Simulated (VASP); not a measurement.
# LaB17N17 (a cell with a defect) in VASP: further runs

The runs below take LaB17N17 (a cell with a defect) through single point, with PBE.

All numbers are computed with VASP 6.6.1; they aren't measurements. Logs are shortened: lines on timing, memory, paths and dates and some standing lists are left out, and cuts for length are marked.

## 1. The cell of the first run

The cell holds a defect, 35 atoms: a = 7.465 Å, b = 7.465 Å, c = 6.495 Å, α = 90.00°, β = 90.00°, γ = 120.00°.

## 2. Single point, PBE

Input file INCAR:

```
PREC = Accurate
ENCUT = 520
EDIFF = 1E-6
ISMEAR = -1
SIGMA = 0.01
LREAL = Auto
LASPH = True
NELM = 200
ALGO = Normal
ISIF = 2
LWAVE = False
LCHARG = False
GGA = PE
NELECT = 144.0
NBANDS = 96
GGA_COMPAT = False
LMAXMIX = 6
```

Input file KPOINTS:

```
regular mesh
0
Gamma
  1 1 1
```

Input file POSCAR:

```
LaB17N17
1.0
    7.4650312800      0.0000000000      0.0000000000
   -3.7325156400      6.4649067300      0.0000000000
    0.0000000000      0.0000000000      6.4954828800
B N La
17 17 1
Direct
    0.1142282872      0.2392964561      0.2847446946
    0.1553784656      0.0803396608      0.5999179994
    0.1182865689      0.5693135375      0.2349319930
    0.2222343848      0.4485378398      0.7128556986
    0.1141115619      0.8952652275      0.2854742916
    0.2217846016      0.7763673092      0.6848913382
    0.4543428049      0.2414179599      0.3440839588
    0.5921645014      0.0803619522      0.5999067181
    0.4495447340      0.5697437476      0.2704181761
    0.4483869757      0.8952751681      0.2854712244
    0.5529536424      0.7713264112      0.7477259175
    0.7923328296      0.2393250725      0.2847461695
    0.8864296420      0.1057195736      0.7452173016
    0.7874445778      0.5697297634      0.2703366098
    0.8934541558      0.4485861232      0.7132501097
    0.7840500790      0.9008702951      0.2641454045
    0.8856681519      0.7714407685      0.7480768812
    0.1113573198      0.2210835062      0.7062536062
    0.2232181916      0.1232136619      0.3626438822
    0.1124919089      0.5578469464      0.7026150307
    0.2294206273      0.4560196874      0.2489958622
    0.1083362132      0.8876495865      0.6835258611
    0.2319571550      0.7966804752      0.2480826561
    0.5672366292      0.1232192230      0.3625969465
    0.4346471801      0.5529124655      0.7530890392
    0.5601357000      0.4530219189      0.2895560293
    0.4465076205      0.8875463066      0.6832707229
    0.5624372825      0.7909910180      0.2618335997
    0.7768544005      0.2211067724      0.7062980110
    0.8955495594      0.1238632511      0.2643547797
    0.7855944310      0.5530479062      0.7538993524
    0.8938891032      0.4560413143      0.2490263589
    0.7768455429      0.8865393485      0.7680226604
    0.8957807768      0.7909820288      0.2618759756
    0.4932667338      0.3196790190      0.9026477472
```

Potentials or basis: VASP PAW PBE potentials, release 64 (B, N, La).

Run with:

```sh
$ cat potpaw_PBE.64/B/POTCAR potpaw_PBE.64/N/POTCAR potpaw_PBE.64/La/POTCAR > POTCAR
$ mpirun -np 1 vasp_gam > vasp.out
```

OUTCAR:

```text
PREC = Accurate
   ENCUT = 520
   EDIFF = 1E-6
   ISMEAR = -1
   LREAL = Auto
   LASPH = True
   NELM = 200
   ISIF = 2
   GGA = PE
   NELECT = 144.0

 ion  position               nearest neighbor table
   1  0.114  0.239  0.285-  30 1.42  21 1.42  19 1.54
   2  0.155  0.080  0.600-  22 1.41  18 1.43  19 1.60
   3  0.118  0.569  0.235-  32 1.45  21 1.45  23 1.47
   4  0.222  0.449  0.713-  25 1.40  20 1.42  18 1.47  35 2.91
   5  0.114  0.895  0.285-  34 1.42  23 1.42  19 1.56
   6  0.222  0.776  0.685-  20 1.42  27 1.45  22 1.45
   7  0.454  0.241  0.344-  26 1.41  24 1.50  19 1.50  35 2.91
   8  0.592  0.080  0.600-  27 1.41  29 1.43  24 1.60
   9  0.450  0.570  0.270-  21 1.43  28 1.43  26 1.47
  10  0.448  0.895  0.285-  28 1.42  23 1.42  24 1.56
  11  0.553  0.771  0.748-  25 1.41  33 1.45  27 1.50
  12  0.792  0.239  0.285-  30 1.42  32 1.42  24 1.54
  13  0.886  0.106  0.745-  33 1.42  18 1.48  29 1.48
  14  0.787  0.570  0.270-  32 1.43  34 1.43  26 1.47
  15  0.893  0.449  0.713-  31 1.40  20 1.42  29 1.47  35 2.91
  16  0.784  0.901  0.264-  28 1.43  34 1.43  30 1.44
  17  0.886  0.771  0.748-  31 1.41  33 1.45  22 1.50
  18  0.111  0.221  0.706-   2 1.43   4 1.47  13 1.48
  19  0.223  0.123  0.363-   7 1.50   1 1.54   5 1.56   2 1.60
  20  0.112  0.558  0.703-   6 1.42   4 1.42  15 1.42
  21  0.229  0.456  0.249-   1 1.42   9 1.43   3 1.45
  22  0.108  0.888  0.684-   2 1.41   6 1.45  17 1.50
  23  0.232  0.797  0.248-  10 1.42   5 1.42   3 1.47
  24  0.567  0.123  0.363-   7 1.50  12 1.54  10 1.56   8 1.60
  25  0.435  0.553  0.753-   4 1.40  11 1.41  35 2.22
  26  0.560  0.453  0.290-   7 1.41   9 1.47  14 1.47  35 2.66
  27  0.447  0.888  0.683-   8 1.41   6 1.45  11 1.50
  28  0.562  0.791  0.262-  10 1.42   9 1.43  16 1.43
  29  0.777  0.221  0.706-   8 1.43  15 1.47  13 1.48
  30  0.896  0.124  0.264-   1 1.42  12 1.42  16 1.44
  31  0.786  0.553  0.754-  15 1.40  17 1.41  35 2.22
  32  0.894  0.456  0.249-  12 1.42  14 1.43   3 1.45
  33  0.777  0.887  0.768-  13 1.42  17 1.45  11 1.45
  34  0.896  0.791  0.262-   5 1.42  14 1.43  16 1.43
  35  0.493  0.320  0.903-  25 2.22  31 2.22  26 2.66   7 2.91   4 2.91  15 2.91

  LATTYP: Found a hexagonal cell.
 ALAT       =     7.4650312800
 C/A-ratio  =     0.8701213212

  Lattice vectors:

 A1 = (   7.4650312800,   0.0000000000,   0.0000000000)
 A2 = (  -3.7325156400,   6.4649067300,   0.0000000000)
 A3 = (   0.0000000000,   0.0000000000,   6.4954828800)

Analysis of symmetry for initial positions (statically):
=====================================================================
 Subroutine PRICEL returns:
 Original cell was already a primitive cell.

 Routine SETGRP: Setting up the symmetry group for a
 hexagonal supercell.

 Subroutine GETGRP returns: Found  1 space group operations
 (whereof  1 operations were pure point group operations)
 out of a pool of 24 trial point group operations.

The static configuration has the point symmetry C_1 .

Analysis of symmetry for dynamics (positions and initial velocities):
=====================================================================
 Subroutine PRICEL returns:
 Original cell was already a primitive cell.

 Routine SETGRP: Setting up the symmetry group for a
 hexagonal supercell.

 Subroutine GETGRP returns: Found  1 space group operations
 (whereof  1 operations were pure point group operations)
 out of a pool of 24 trial point group operations.

The dynamic configuration has the point symmetry C_1 .

 Subroutine INISYM returns: Found  1 space group operations
 (whereof  1 operations are pure point group operations),
 and found     1 'primitive' translations

----------------------------------------------------------------------------------------

                                     Primitive cell

  volume of cell :     313.4768

  direct lattice vectors                    reciprocal lattice vectors
     7.465031280  0.000000000  0.000000000     0.133957912  0.077340636  0.000000000
    -3.732515640  6.464906730  0.000000000     0.000000000  0.154681273  0.000000000
     0.000000000  0.000000000  6.495482880     0.000000000  0.000000000  0.153953142

  length of vectors
     7.465031280  7.465031281  6.495482880     0.154681273  0.154681273  0.153953142

  position of ions in fractional coordinates (direct lattice)
     0.114228287  0.239296456  0.284744695
     0.155378466  0.080339661  0.599917999
     0.118286569  0.569313538  0.234931993
     0.222234385  0.448537840  0.712855699
     0.114111562  0.895265227  0.285474292
     0.221784602  0.776367309  0.684891338
[... 27 lines left out ...]
     0.895780777  0.790982029  0.261875976
     0.493266734  0.319679019  0.902647747

  ion indices of the primitive-cell ions
   primitive index   ion index
                 1           1
                 2           2
                 3           3
                 4           4
                 5           5
                 6           6
[... 27 lines left out ...]
                34          34
                35          35

----------------------------------------------------------------------------------------

 KPOINTS: regular mesh

Automatic generation of k-mesh.
 Grid dimensions read from file:
 generate k-points for:    1    1    1

 Generating k-lattice:

  Cartesian coordinates                     Fractional coordinates (reciprocal lattice)
     0.133957912  0.077340636  0.000000000     1.000000000  0.000000000  0.000000000
     0.000000000  0.154681273  0.000000000     0.000000000  1.000000000  0.000000000
     0.000000000  0.000000000  0.153953142     0.000000000  0.000000000  1.000000000

  Length of vectors
     0.154681273  0.154681273  0.153953142

  Shift w.r.t. Gamma in fractional coordinates (k-lattice)
     0.000000000  0.000000000  0.000000000

 Subroutine IBZKPT returns following result:
 ===========================================

 Found      1 irreducible k-points:

 Following reciprocal coordinates:
            Coordinates               Weight
  0.000000  0.000000  0.000000      1.000000
   k-points           NKPTS =      1   k-points in BZ     NKDIM =      1   number of bands    NBANDS=     96
   number of dos      NEDOS =    301   number of ions     NIONS =     35
   total plane-waves  NPLWV = 150528
   dimension x,y,z NGX =    56 NGY =   56 NGZ =   48
   dimension x,y,z NGXF=   112 NGYF=  112 NGZF=   96
   ions per type =              17  17   1
   NGX,Y,Z   is equivalent  to a cutoff of  12.47, 12.47, 12.29 a.u.
   NGXF,Y,Z  is equivalent  to a cutoff of  24.94, 24.94, 24.57 a.u.
 SYSTEM =  unknown system
   PREC   = accura    normal or accurate (medium, high low for compatibility)
   ISTART =      0    job   : 0-new  1-cont  2-samecut
   ICHARG =      2    charge: 1-file 2-atom 10-const
   ISPIN  =      1    spin polarized calculation?
   LNONCOLLINEAR =      F non collinear calculations
   LSORBIT =      F    spin-orbit coupling
   LASPH  =      T    aspherical Exc in radial PAW
   ENCUT  =  520.0 eV  38.22 Ry    6.18 a.u.  13.88 13.88 12.08*2*pi/ulx,y,z
   NELM   =    200;   NELMIN=  2; NELMDL= -5     # of ELM steps
   EDIFF  = 0.1E-05   stopping-criterion for ELM
   LREAL  =      T    real-space projection
   EDIFFG = 0.1E-04   stopping-criterion for IOM
   NSW    =      0    number of steps for IOM
   IBRION =     -1    ionic relax: 0-MD 1-quasi-New 2-CG
   NFREE  =      0    steps in history (QN), initial steepest desc. (CG)
   ISIF   =      2    stress and relaxation
   ISYM   =      2    0-nonsym 1-usesym 2-fastsym
   POTIM  = 0.5000    time-step for ionic-motion
   TEBEG  =    0.0;   TEEND  =   0.0 temperature during run
   PSTRESS=    0.0 pullay stress
   NELECT =     144.0000    total number of electrons
   NUPDOWN=      -1.0000    fix difference up-down
   EMIN   =  10.00;   EMAX   =-10.00  energy-range for DOS
   EFERMI =   0.00;   METHOD = LEGACY
   ISMEAR =    -1;   SIGMA  =   0.01  broadening in eV -4-tet -1-fermi 0-gaus
   EFERMI_NEDOS =   21; number of points for ismear=-14 and -15
   IALGO  =     38    algorithm
   IMIX   =      4    mixing-type and parameters
     AMIX     =   0.40;   BMIX     =  1.00
     AMIX_MAG =   1.60;   BMIX_MAG =  1.00
  volume/ion in A,a.u.               =       8.96        60.44
  Fermi-wavevector in a.u.,A,eV,Ry     =   1.263166  2.387038 21.709310  1.595589
  Thomas-Fermi vector in A             =   2.396537
   LORBIT       =      0    0 simple, 1 ext, 2 COOP (PROOUT), +10 PAW based schemes
   GGA     = PE    functional components
   LHFCALC =     F    Hartree Fock is set to
   AEXX    =    0.0000 exact exchange contribution
   IVDW    =     0    specifies the selected vdW correction
   LEPSILON=     F    determine dielectric tensor
   LRPA    =     F    only Hartree local field effects (RPA)
 non-spin polarized calculation
  energy-cutoff  :      520.00
  volume of cell :      313.48
 maximum number of plane-waves:      4207
 NGX is ok and might be reduce to    54
   NGX = 27   NGY = 27   NGZ = 25

 number of electron     144.0000005 magnetization

 Free energy of the ion-electron system (eV)
  ---------------------------------------------------
  ext. energy  EPLUGINS =         0.00000000
  ---------------------------------------------------
  free energy    TOTEN  =      -311.77085976 eV

  energy without entropy =     -311.77085976  energy(sigma->0) =     -311.77085976

 E-fermi :   4.5031     XC(G=0): -10.2834

 val. band max:        4.1472370730   @ k =   0.0000   0.0000   0.0000
 cond. band min:       6.0304488483   @ k =   0.0000   0.0000   0.0000
 fundamental gap:      1.8832117753
 Fermi energy:         4.5031215171

 k-point     1 :       0.0000    0.0000    0.0000
  band No.  band energies     occupation
      1     -26.7205      2.00000
      2     -15.0752      2.00000
      3     -13.7646      2.00000
      4     -13.6974      2.00000
      5     -13.2722      2.00000
      6     -12.9602      2.00000
[... 76 lines left out ...]
     83       8.5239      0.00000
     84       8.6036      0.00000
 [bands above 84 left out]

------------------------ aborting loop because EDIFF is reached ----------------------------------------

  FORCE on cell =-STRESS in cart. coord.  units (eV):
  Direction    XX          YY          ZZ          XY          YZ          ZX
  --------------------------------------------------------------------------------------
  -------------------------------------------------------------------------------------
  Total       -2.0424465    -13.9201446    -10.1590064     -0.0069493     -0.4901135      0.0111029
  in kB      -10.4389288    -71.1457547    -51.9226054     -0.0355181     -2.5049665      0.0567468
  external PRESSURE =     -44.5024297 kB  Pullay stress =       0.0000000 kB

 VOLUME and BASIS-vectors are now :
 -----------------------------------------------------------------------------
  energy-cutoff  :      520.00
  volume of cell :      313.48
      direct lattice vectors                 reciprocal lattice vectors
     7.465031280  0.000000000  0.000000000     0.133957912  0.077340636  0.000000000
    -3.732515640  6.464906730  0.000000000     0.000000000  0.154681273  0.000000000
     0.000000000  0.000000000  6.495482880     0.000000000  0.000000000  0.153953142

 POSITION                                       TOTAL-FORCE (eV/Angst)
 -----------------------------------------------------------------------------------
     -0.04046      1.54703      1.84955         0.007311     -0.003293     -0.004264
      0.86004      0.51939      3.89676         0.013463      0.001014     -0.011683
     -1.24196      3.68056      1.52600         0.000847     -0.000742     -0.008829
     -0.01519      2.89976      4.63034        -0.010215     -0.013729     -0.003060
     -2.48975      5.78781      1.85429        -0.000263      0.006360     -0.001848
     -1.24217      5.01914      4.44870         0.000087      0.000451     -0.002454
[... 27 lines left out ...]
      3.73468      5.11363      1.70101         0.001229      0.008625      0.002682
      2.48904      2.06670      5.86313         0.000341      0.013374     -0.010782
 -----------------------------------------------------------------------------------
    total drift:                               -0.007815     -0.003624     -0.004255

  FREE ENERGIE OF THE ION-ELECTRON SYSTEM (eV)
  ---------------------------------------------------
  free  energy   TOTEN  =      -311.7708597617 eV

  energy  without entropy=     -311.7708597617  energy(sigma->0) =     -311.77085976
```

It took 1.9 min on 1 thread of Intel Xeon 8481C, shared host; peak memory 0.38 GiB.

What came out:

```yaml
Free_energy: -311.7709 eV
Largest_force: 0.030 eV/Å
```

Forces on the atoms (eV/Å):
```
B    0.007 -0.003 -0.004
B    0.013  0.001 -0.012
B    0.001 -0.001 -0.009
B   -0.010 -0.014 -0.003
B    0.000  0.006 -0.002
B    0.000  0.000 -0.002
B   -0.003 -0.002  0.007
B   -0.017 -0.002 -0.012
B    0.004  0.001 -0.005
B    0.001  0.007 -0.003
B    0.010 -0.005  0.013
B   -0.010 -0.005 -0.005
B   -0.002  0.008  0.014
B   -0.003  0.002 -0.003
B    0.012 -0.019 -0.005
B    0.001 -0.003 -0.009
B   -0.010 -0.008  0.015
N    0.013  0.019  0.008
N   -0.007 -0.006 -0.001
N    0.000  0.000 -0.006
N   -0.005 -0.003  0.001
N    0.013 -0.005 -0.001
N    0.000  0.010  0.001
N    0.009 -0.004 -0.001
N    0.024 -0.005  0.013
N    0.001 -0.006 -0.011
N   -0.012 -0.003  0.001
N    0.000  0.007  0.004
N   -0.013  0.023  0.014
N    0.002 -0.003  0.001
N   -0.022 -0.006  0.013
N    0.002 -0.005  0.001
N    0.000  0.001 -0.004
N    0.001  0.009  0.003
La   0.000  0.013 -0.011
```

Caveat: the k points lie up to 0.97 Å⁻¹ apart, too coarse for converged energies, forces and pressures; the cell carries a net charge on a neutralising background, which shifts energy and pressure; the cell is charged against a uniform background, so pressure and absolute levels hang on convention; spin-orbit coupling is left out, which moves the levels of the heavy elements.

## 3. Single point, PBE

Input file INCAR:

```
PREC     = Accurate       # precision mode
ENCUT    = 520            # plane-wave cutoff, eV
EDIFF    = 1E-6           # SCF threshold, eV
ISMEAR   = -1             # smearing method
SIGMA    = 0.01           # smearing width, eV
LREAL    = Auto         
LASPH    = True           # aspherical terms in the spheres
NELM     = 200            # most SCF steps
ALGO     = Normal         # electronic algorithm
ISIF     = 2              # what is computed and relaxed
LWAVE    = False          # write WAVECAR
LCHARG   = False          # write CHGCAR
GGA      = PE             # functional
NELECT   = 144.0        
NBANDS   = 96             # bands
GGA_COMPAT= False        
LMAXMIX  = 6              # l up to which the mixer works
```

Input file KPOINTS:

```
Automatic mesh
0
Gamma
  1 1 1
```

Input file POSCAR:

```
LaB17N17
1.0
    7.4650312800      0.0000000000      0.0000000000
   -3.7325156400      6.4649067300      0.0000000000
    0.0000000000      0.0000000000      6.4954828800
B N La
17 17 1
Direct
    0.1142282701      0.2392964144      0.2847446501
    0.1553784248      0.0803395968      0.5999179849
    0.1182865410      0.5693135499      0.2349320333
    0.2222343440      0.4485377935      0.7128557007
    0.1141115582      0.8952651974      0.2854742341
    0.2217846010      0.7763672717      0.6848913441
    0.4543428445      0.2414180227      0.3440838874
    0.5921645003      0.0803620256      0.5999067463
    0.4495447124      0.5697437185      0.2704182326
    0.4483869091      0.8952750970      0.2854711550
    0.5529535727      0.7713263637      0.7477259335
    0.7923328379      0.2393250304      0.2847461896
    0.8864296221      0.1057195453      0.7452172670
    0.7874445743      0.5697297972      0.2703366374
    0.8934541883      0.4485860541      0.7132501287
    0.7840500590      0.9008702280      0.2641454118
    0.8856682186      0.7714408279      0.7480769467
    0.1113572698      0.2210834680      0.7062535742
    0.2232182230      0.1232136879      0.3626438624
    0.1124919270      0.5578470271      0.7026150456
    0.2294207081      0.4560197267      0.2489958068
    0.1083361955      0.8876496197      0.6835259336
    0.2319571464      0.7966804805      0.2480827107
    0.5672367125      0.1232192564      0.3625969067
    0.4346471677      0.5529125399      0.7530890452
    0.5601356484      0.4530218489      0.2895559937
    0.4465076291      0.8875462926      0.6832706793
    0.5624373293      0.7909909939      0.2618336514
    0.7768544383      0.2211068248      0.7062980666
    0.8955495376      0.1238631945      0.2643547880
    0.7855944154      0.5530478860      0.7538993006
    0.8938891668      0.4560413821      0.2490262895
    0.7768454880      0.8865393175      0.7680226539
    0.8957808104      0.7909820224      0.2618759885
    0.4932667763      0.3196790126      0.9026477490
```

Potentials or basis: VASP PAW PBE potentials, release 64 (B, N, La).

Run with:

```sh
$ cat potpaw_PBE.64/B/POTCAR potpaw_PBE.64/N/POTCAR potpaw_PBE.64/La/POTCAR > POTCAR
$ mpirun -np 1 vasp_gam > vasp.out
```

Wall time 75 s (1 thread of Intel Xeon 8481C, shared host); peak memory 0.37 GiB.

Results (log left out):

| Quantity | Value |
| --- | --- |
| Free energy | -311.7709 eV |
| Largest force | 0.030 eV/Å |

Forces on the atoms (eV/Å):
```
B    0.007 -0.003 -0.004
B    0.013  0.001 -0.012
B    0.001 -0.001 -0.009
B   -0.010 -0.014 -0.003
B    0.000  0.006 -0.002
B    0.000  0.000 -0.002
B   -0.003 -0.002  0.007
B   -0.017 -0.002 -0.012
B    0.004  0.001 -0.005
B    0.001  0.007 -0.003
B    0.010 -0.005  0.013
B   -0.010 -0.005 -0.005
B   -0.002  0.008  0.014
B   -0.003  0.002 -0.003
B    0.012 -0.019 -0.005
B    0.001 -0.003 -0.009
B   -0.010 -0.008  0.015
N    0.013  0.019  0.008
N   -0.007 -0.006 -0.001
N    0.000  0.000 -0.006
N   -0.005 -0.003  0.001
N    0.013 -0.005 -0.001
N    0.000  0.010  0.001
N    0.009 -0.004 -0.001
N    0.024 -0.005  0.013
N    0.001 -0.006 -0.011
N   -0.012 -0.003  0.001
N    0.000  0.007  0.004
N   -0.013  0.023  0.014
N    0.002 -0.003  0.001
N   -0.022 -0.006  0.013
N    0.002 -0.005  0.001
N    0.000  0.001 -0.004
N    0.001  0.009  0.003
La   0.000  0.013 -0.011
```

Levels at points of the mesh, in eV from the Fermi level:
```tsv
k point	band 69	band 70	band 71	band 72	band 73	band 74	band 75	band 76
(0.00, 0.00, 0.00)	-1.55	-1.08	-0.94	-0.36	1.53	2.54	3.17	3.22
```

Caveat: the k points lie up to 0.97 Å⁻¹ apart, too coarse for converged energies, forces and pressures; the cell carries a net charge on a neutralising background, which shifts energy and pressure; the cell is charged against a uniform background, so pressure and absolute levels hang on convention; spin-orbit coupling is left out, which moves the levels of the heavy elements.
